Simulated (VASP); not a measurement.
# Ti3O4 (Cmmm) in VASP: notebook

Ti3O4 is run at these levels: PBEsol; tasks: single point.

Program: VASP 6.6.1. These are calculated values, not measurements. Logs are shortened: lines on timing, memory, paths and dates and some standing lists are left out, and cuts for length are marked.

## Step 1: The cell of the first run

Symmetry: Cmmm, No. 65, orthorhombic system. The conventional cell has a = 5.826 Å, b = 8.061 Å, c = 3.207 Å, α = 90.00°, β = 90.00°, γ = 90.00°. Within 2.8 Å of Ti (site symmetry mmm) lie 6 O at 2.09 to 2.12 Å. Ti (site symmetry 2/m) has 6 O at 2.02 to 2.17 Å within 2.7 Å. Within 2.8 Å of O (site symmetry 2mm) lie 4 Ti at 2.02 to 2.12 Å and 1 O at 2.76 Å. Within 2.8 Å of O (site symmetry m2m) lie 5 Ti at 2.09 to 2.17 Å.

## Step 2: Single point, PBEsol (strain +0.000 along x and y, +0.080 along z)

File INCAR:

```
PREC     = Accurate       # precision mode
ENCUT    = 520            # plane-wave cutoff, eV
EDIFF    = 1E-6           # SCF threshold, eV
ISMEAR   = 0              # smearing method
SIGMA    = 0.15           # smearing width, eV
LREAL    = False          # projectors in reciprocal space
LASPH    = True           # aspherical terms in the spheres
NELM     = 100            # most SCF steps
ALGO     = Normal         # electronic algorithm
ISIF     = 2              # what is computed and relaxed
LWAVE    = False          # write WAVECAR
LCHARG   = False          # write CHGCAR
GGA      = PS             # functional
NBANDS   = 39             # bands
```

File KPOINTS:

```
regular mesh
0
Gamma
  8 8 14
```

File POSCAR:

```
Ti3O4
1.0
    2.9128162305     -4.0303540204      0.0000000000
    2.9128162305      4.0303540204      0.0000000000
    0.0000000000      0.0000000000      3.2065495678
Ti O
3 4
Direct
    0.0000000000      0.0000000000      0.5000000000
    0.5000000000      0.0000000000      0.0000000000
    0.0000000000      0.5000000000      0.0000000000
    0.7627833108      0.7627833108      0.0000000000
    0.2588765552      0.7411234448      0.5000000000
    0.2372166892      0.2372166892      0.0000000000
    0.7411234448      0.2588765552      0.5000000000
```

Potentials or basis: VASP PAW PBE potentials, release 64 (Ti_sv, O).

Command:

```bash
cat potpaw_PBE.64/Ti_sv/POTCAR potpaw_PBE.64/O/POTCAR > POTCAR
mpirun -np 1 vasp_std > vasp.out
```

OUTCAR:

```text
PREC = Accurate
   ENCUT = 520
   EDIFF = 1E-6
   ISMEAR = 0
   LREAL = False
   LASPH = True
   NELM = 100
   ISIF = 2
   GGA = PS

 ion  position               nearest neighbor table
   1  0.000  0.000  0.500-   5 2.09   7 2.09   6 2.12   4 2.12   4 2.12   6 2.12
   2  0.500  0.000  0.000-   4 2.02   6 2.02   5 2.17   7 2.17   5 2.17   7 2.17   3 2.91   3 2.91

   3  0.000  0.500  0.000-   4 2.02   6 2.02   5 2.17   7 2.17   5 2.17   7 2.17   2 2.91   2 2.91

   4  0.763  0.763  0.000-   2 2.02   3 2.02   1 2.12   1 2.12
   5  0.259  0.741  0.500-   1 2.09   2 2.17   3 2.17   2 2.17   3 2.17
   6  0.237  0.237  0.000-   2 2.02   3 2.02   1 2.12   1 2.12
   7  0.741  0.259  0.500-   1 2.09   2 2.17   3 2.17   2 2.17   3 2.17

  LATTYP: Found a base centered orthorhombic cell.
 ALAT       =     5.8256324610
 B/A-ratio  =     1.3836623053
 C/A-ratio  =     0.5504208495

  Lattice vectors:

 A1 = (   2.9128162305,  -4.0303540204,   0.0000000000)
 A2 = (   2.9128162305,   4.0303540204,   0.0000000000)
 A3 = (   0.0000000000,   0.0000000000,   3.2065495678)

Analysis of symmetry for initial positions (statically):
=====================================================================
 Subroutine PRICEL returns:
 Original cell was already a primitive cell.

 Routine SETGRP: Setting up the symmetry group for a
 base centered orthorhombic supercell.

 Subroutine GETGRP returns: Found  8 space group operations
 (whereof  8 operations were pure point group operations)
 out of a pool of  8 trial point group operations.

The static configuration has the point symmetry D_2h.

Analysis of symmetry for dynamics (positions and initial velocities):
=====================================================================
 Subroutine PRICEL returns:
 Original cell was already a primitive cell.

 Routine SETGRP: Setting up the symmetry group for a
 base centered orthorhombic supercell.

 Subroutine GETGRP returns: Found  8 space group operations
 (whereof  8 operations were pure point group operations)
 out of a pool of  8 trial point group operations.

The dynamic configuration has the point symmetry D_2h.

 Subroutine INISYM returns: Found  8 space group operations
 (whereof  8 operations are pure point group operations),
 and found     1 'primitive' translations

----------------------------------------------------------------------------------------

                                     Primitive cell

  volume of cell :      75.2877

  direct lattice vectors                    reciprocal lattice vectors
     2.912816230 -4.030354020  0.000000000     0.171655182 -0.124058581  0.000000000
     2.912816230  4.030354020  0.000000000     0.171655182  0.124058581  0.000000000
     0.000000000  0.000000000  3.206549568     0.000000000  0.000000000  0.311861700

  length of vectors
     4.972750941  4.972750941  3.206549568     0.211792429  0.211792429  0.311861700

  position of ions in fractional coordinates (direct lattice)
     0.000000000  0.000000000  0.500000000
     0.500000000  0.000000000  0.000000000
     0.000000000  0.500000000  0.000000000
     0.762783311  0.762783311  0.000000000
     0.258876555  0.741123445  0.500000000
     0.237216689  0.237216689  0.000000000
     0.741123445  0.258876555  0.500000000

  ion indices of the primitive-cell ions
   primitive index   ion index
                 1           1
                 2           2
                 3           3
                 4           4
                 5           5
                 6           6
                 7           7

----------------------------------------------------------------------------------------

 KPOINTS: regular mesh

Automatic generation of k-mesh.
 Grid dimensions read from file:
 generate k-points for:    8    8   14

 Generating k-lattice:

  Cartesian coordinates                     Fractional coordinates (reciprocal lattice)
     0.021456898 -0.015507323  0.000000000     0.125000000  0.000000000  0.000000000
     0.021456898  0.015507323  0.000000000     0.000000000  0.125000000  0.000000000
     0.000000000  0.000000000  0.022275836     0.000000000  0.000000000  0.071428571

  Length of vectors
     0.026474054  0.026474054  0.022275836

  Shift w.r.t. Gamma in fractional coordinates (k-lattice)
     0.000000000  0.000000000  0.000000000

 Subroutine IBZKPT returns following result:
 ===========================================

 Found    168 irreducible k-points:

 Following reciprocal coordinates:
            Coordinates               Weight
  0.000000  0.000000  0.000000      1.000000
  0.125000  0.000000  0.000000      4.000000
  0.250000  0.000000  0.000000      4.000000
  0.375000  0.000000  0.000000      4.000000
  0.500000  0.000000  0.000000      2.000000
  0.125000  0.125000  0.000000      2.000000
[... 16 lines left out ...]
  0.125000  0.000000  0.071429      8.000000
  0.250000  0.000000  0.071429      8.000000
 [... further k-points ...]
   k-points           NKPTS =    168   k-points in BZ     NKDIM =    168   number of bands    NBANDS=     39
   number of dos      NEDOS =    301   number of ions     NIONS =      7
   total plane-waves  NPLWV =  38400
   dimension x,y,z NGX =    40 NGY =   40 NGZ =   24
   dimension x,y,z NGXF=    80 NGYF=   80 NGZF=   48
   ions per type =               3   4
   NGX,Y,Z   is equivalent  to a cutoff of  13.37, 13.37, 12.44 a.u.
   NGXF,Y,Z  is equivalent  to a cutoff of  26.75, 26.75, 24.89 a.u.
 SYSTEM =  unknown system
   PREC   = accura    normal or accurate (medium, high low for compatibility)
   ISTART =      0    job   : 0-new  1-cont  2-samecut
   ICHARG =      2    charge: 1-file 2-atom 10-const
   ISPIN  =      1    spin polarized calculation?
   LNONCOLLINEAR =      F non collinear calculations
   LSORBIT =      F    spin-orbit coupling
   LASPH  =      T    aspherical Exc in radial PAW
   ENCUT  =  520.0 eV  38.22 Ry    6.18 a.u.   9.25  9.25  5.96*2*pi/ulx,y,z
   NELM   =    100;   NELMIN=  2; NELMDL= -5     # of ELM steps
   EDIFF  = 0.1E-05   stopping-criterion for ELM
   LREAL  =      F    real-space projection
   EDIFFG = 0.1E-04   stopping-criterion for IOM
   NSW    =      0    number of steps for IOM
   IBRION =     -1    ionic relax: 0-MD 1-quasi-New 2-CG
   NFREE  =      0    steps in history (QN), initial steepest desc. (CG)
   ISIF   =      2    stress and relaxation
   ISYM   =      2    0-nonsym 1-usesym 2-fastsym
   POTIM  = 0.5000    time-step for ionic-motion
   TEBEG  =    0.0;   TEEND  =   0.0 temperature during run
   PSTRESS=    0.0 pullay stress
   NELECT =      60.0000    total number of electrons
   NUPDOWN=      -1.0000    fix difference up-down
   EMIN   =  10.00;   EMAX   =-10.00  energy-range for DOS
   EFERMI =   0.00;   METHOD = LEGACY
   ISMEAR =     0;   SIGMA  =   0.15  broadening in eV -4-tet -1-fermi 0-gaus
   EFERMI_NEDOS =   21; number of points for ismear=-14 and -15
   IALGO  =     38    algorithm
   IMIX   =      4    mixing-type and parameters
     AMIX     =   0.40;   BMIX     =  1.00
     AMIX_MAG =   1.60;   BMIX_MAG =  1.00
  volume/ion in A,a.u.               =      10.76        72.58
  Fermi-wavevector in a.u.,A,eV,Ry     =   1.517809  2.868243 31.344349  2.303745
  Thomas-Fermi vector in A             =   2.627015
   LORBIT       =      0    0 simple, 1 ext, 2 COOP (PROOUT), +10 PAW based schemes
   GGA     = PS    functional components
   LHFCALC =     F    Hartree Fock is set to
   AEXX    =    0.0000 exact exchange contribution
   IVDW    =     0    specifies the selected vdW correction
   LEPSILON=     F    determine dielectric tensor
   LRPA    =     F    only Hartree local field effects (RPA)
 non-spin polarized calculation
 Gauss-broadening in eV      SIGMA  =   0.15
  energy-cutoff  :      520.00
  volume of cell :       75.29
 maximum number of plane-waves:      2046
 NGX is ok and might be reduce to    40

 number of electron      59.9999980 magnetization

 Free energy of the ion-electron system (eV)
  ---------------------------------------------------
  ext. energy  EPLUGINS =         0.00000000
  ---------------------------------------------------
  free energy    TOTEN  =       -65.48233837 eV

  energy without entropy =      -65.44762622  energy(sigma->0) =      -65.46498230

 E-fermi :   8.5093     XC(G=0): -11.9808

 val. band max:        8.5088324838   @ k =  -0.3750   0.1250   0.0000
 cond. band min:       8.5136874831   @ k =   0.3750   0.1250   0.1429
 fundamental gap:      0.0048549993
 Fermi energy:         8.5092979740

 k-point     1 :       0.0000    0.0000    0.0000
  band No.  band energies     occupation
      1     -49.4081      2.00000
      2     -49.3369      2.00000
      3     -49.2670      2.00000
      4     -26.1592      2.00000
      5     -26.0906      2.00000
      6     -25.7948      2.00000
[... 31 lines left out ...]
     38      10.4487      0.00000
     39      10.5198      0.00000

 k-point     2 :       0.1250    0.0000    0.0000
  band No.  band energies     occupation
      1     -49.4051      2.00000
      2     -49.3387      2.00000
      3     -49.2682      2.00000
      4     -26.1421      2.00000
      5     -26.0815      2.00000
      6     -25.7904      2.00000
[... 31 lines left out ...]
     38      10.3357      0.00000
     39      10.4828      0.00000

 k-point     3 :       0.2500    0.0000    0.0000
  band No.  band energies     occupation
      1     -49.3969      2.00000
      2     -49.3441      2.00000
      3     -49.2712      2.00000
      4     -26.1072      2.00000
      5     -26.0437      2.00000
      6     -25.7774      2.00000
[... 31 lines left out ...]
     38      10.4094      0.00000
     39      10.4322      0.00000

 k-point     4 :       0.3750    0.0000    0.0000
  band No.  band energies     occupation
      1     -49.3854      2.00000
      2     -49.3529      2.00000
      3     -49.2741      2.00000
      4     -26.0857      2.00000
      5     -25.9625      2.00000
      6     -25.7666      2.00000
[... 31 lines left out ...]
     38      10.4326      0.00000
     39      10.9295      0.00000
[... 754 lines left out ...]
     38      10.4502      0.00000
     39      10.4700      0.00000

 k-point    23 :       0.1250    0.0000    0.0714
  band No.  band energies     occupation
      1     -49.4034      2.00000
      2     -49.3380      2.00000
      3     -49.2685      2.00000
      4     -26.1349      2.00000
      5     -26.0746      2.00000
      6     -25.7912      2.00000
[... 31 lines left out ...]
     38      10.3166      0.00000
     39      10.4676      0.00000

 k-point    24 :       0.2500    0.0000    0.0714
  band No.  band energies     occupation
      1     -49.3952      2.00000
      2     -49.3434      2.00000
      3     -49.2713      2.00000
      4     -26.1000      2.00000
      5     -26.0399      2.00000
      6     -25.7825      2.00000
[... 31 lines left out ...]
     38      10.4032      0.00000
     39      10.6213      0.00000

 [... further k-points ...]
[... 5 lines left out ...]
  --------------------------------------------------------------------------------------
  -------------------------------------------------------------------------------------
  Total       -6.0498223     -2.7077492    -11.8391045     -0.0000000      0.0000000      0.0000000
  in kB     -128.7445840    -57.6228556   -251.9446846     -0.0000000      0.0000000      0.0000000
  external PRESSURE =    -146.1040414 kB  Pullay stress =       0.0000000 kB

 VOLUME and BASIS-vectors are now :
 -----------------------------------------------------------------------------
  energy-cutoff  :      520.00
  volume of cell :       75.29
      direct lattice vectors                 reciprocal lattice vectors
     2.912816230 -4.030354020  0.000000000     0.171655182 -0.124058581  0.000000000
     2.912816230  4.030354020  0.000000000     0.171655182  0.124058581  0.000000000
     0.000000000  0.000000000  3.206549568     0.000000000  0.000000000  0.311861700

 POSITION                                       TOTAL-FORCE (eV/Angst)
 -----------------------------------------------------------------------------------
      0.00000      0.00000      1.60327        -0.000000      0.000000      0.000000
      1.45641     -2.01518      0.00000        -0.000000      0.000000      0.000000
      1.45641      2.01518      0.00000        -0.000000      0.000000      0.000000
      4.44370      0.00000      0.00000         0.652977      0.000000      0.000000
      2.91282      1.94363      1.60327        -0.000000      0.256664      0.000000
      1.38194      0.00000      0.00000        -0.652977      0.000000      0.000000
      2.91282     -1.94363      1.60327        -0.000000     -0.256664     -0.000000
 -----------------------------------------------------------------------------------
    total drift:                               -0.000000     -0.000000      0.000000

  FREE ENERGIE OF THE ION-ELECTRON SYSTEM (eV)
  ---------------------------------------------------
  free  energy   TOTEN  =       -65.4823383673 eV

  energy  without entropy=      -65.4476262229  energy(sigma->0) =      -65.46498230
```

Run time: 15 min. Hardware: 1 thread of Intel Xeon 8259CL, shared host; peak memory 0.45 GiB.

What came out:

```yaml
Free_energy: -65.4823 eV
Pressure: -14.6 GPa
Largest_force: 0.653 eV/Å
Band_gap_on_the_k_mesh: zero (bands 30 and 31 overlap by 1.23 eV)
```

Forces on the atoms (eV/Å):
```
Ti   0.000  0.000  0.000
Ti   0.000  0.000  0.000
Ti   0.000  0.000  0.000
O    0.653  0.000  0.000
O    0.000  0.257  0.000
O   -0.653  0.000  0.000
O    0.000 -0.257  0.000
```

Stress tensor (GPa, compression positive):
```
-12.87   0.00   0.00
  0.00  -5.76   0.00
  0.00   0.00 -25.19
```

Levels at points of the mesh, in eV from the Fermi level:
```
           k point  band 26  band 27  band 28  band 29  band 30  band 31  band 32  band 33  band 34  band 35
(0.00, 0.00, 0.00)    -4.10    -3.89    -3.53    -2.25    -0.66     0.20     0.36     0.87     1.25     1.45
(0.50, 0.00, 0.00)    -5.50    -4.60    -3.84    -0.44    -0.36    -0.03     0.44     0.58     0.97     1.00
(0.50, 0.50, 0.00)    -4.98    -4.51    -4.21    -2.02     0.19     0.43     0.54     0.81     0.90     0.97
(0.00, 0.00, 0.50)    -5.51    -5.28    -4.48     0.37     0.60     0.74     0.81     0.87     0.94     0.98
(0.50, 0.00, 0.50)    -5.31    -5.06    -4.24    -0.54    -0.44     0.57     0.68     1.04     1.09     1.09
(0.50, 0.50, 0.50)    -4.64    -4.58    -4.56    -1.92    -1.85     0.45     1.00     1.46     1.59     1.86
```

Caveat: the cell differs from its parent crystal (strain +0.000 along x and y, +0.080 along z); the stress differs along the axes, from -25 to -6 GPa; the PAW data sets were made with another functional, which shifts forces and pressure a little; semilocal functionals often make such compounds metallic where correlation or magnetic order opens a gap, which also shifts bond lengths.

## Step 3: Single point, PBEsol (strain +0.080 along x and y, +0.000 along z)

File INCAR:

```
PREC = Accurate
ENCUT = 520
EDIFF = 1E-7
ISMEAR = 0
SIGMA = 0.15
LREAL = False
LASPH = True
NELM = 80
ALGO = Normal
ISIF = 2
LWAVE = False
LCHARG = False
GGA = PS
NBANDS = 39
```

File KPOINTS:

```
Automatic mesh
0
Gamma
  8 8 14
```

POSCAR: that of step 2 with these lines changed.

```diff
@@ -2,5 +2,5 @@
 1.0
-    2.9128162305     -4.0303540204      0.0000000000
-    2.9128162305      4.0303540204      0.0000000000
-    0.0000000000      0.0000000000      3.2065495678
+    3.1458415289     -4.3527823420      0.0000000000
+    3.1458415289      4.3527823420      0.0000000000
+    0.0000000000      0.0000000000      2.9690273776
 Ti O
```

Potentials or basis: VASP PAW PBE potentials, release 64 (Ti_sv, O).

Command:

```bash
cat potpaw_PBE.64/Ti_sv/POTCAR potpaw_PBE.64/O/POTCAR > POTCAR
mpirun -np 1 vasp_std > vasp.out
```

Run time: 16 min. Hardware: 1 thread of Intel Xeon 8259CL, shared host; peak memory 0.47 GiB.

It converged, with:

| Item | Value |
| --- | --- |
| Free energy | -64.7253 eV |
| Pressure | -25.3 GPa |
| Largest force | 1.344 eV/Å |
| Band gap on the k mesh | zero (bands 30 and 31 overlap by 0.68 eV) |

Forces on the atoms (eV/Å):
```
Ti   0.000  0.000  0.000
Ti   0.000  0.000  0.000
Ti   0.000  0.000  0.000
O    1.344  0.000  0.000
O    0.000  1.037  0.000
O   -1.344  0.000  0.000
O    0.000 -1.037  0.000
```

Stress tensor (GPa, compression positive):
```
-26.19   0.00   0.00
  0.00 -33.16   0.00
  0.00   0.00 -16.67
```

Levels at points of the mesh, in eV from the Fermi level:
```csv
k point,band 28,band 29,band 30,band 31,band 32,band 33
"(0.00, 0.00, 0.00)",-3.35,-2.17,-0.17,-0.03,0.16,0.64
"(0.50, 0.00, 0.00)",-3.55,-0.82,-0.70,0.22,0.35,0.39
"(0.50, 0.50, 0.00)",-3.75,-2.01,-0.05,0.56,0.67,0.78
"(0.00, 0.00, 0.50)",-4.61,0.18,0.25,0.35,0.40,0.50
"(0.50, 0.00, 0.50)",-4.32,-0.82,-0.65,0.15,0.29,1.43
"(0.50, 0.50, 0.50)",-4.28,-2.01,-1.63,1.01,1.11,1.40
```

Caveat: the cell differs from its parent crystal (strain +0.080 along x and y, +0.000 along z); the stress differs along the axes, from -33 to -17 GPa; the PAW data sets were made with another functional, which shifts forces and pressure a little; semilocal functionals often make such compounds metallic where correlation or magnetic order opens a gap, which also shifts bond lengths.
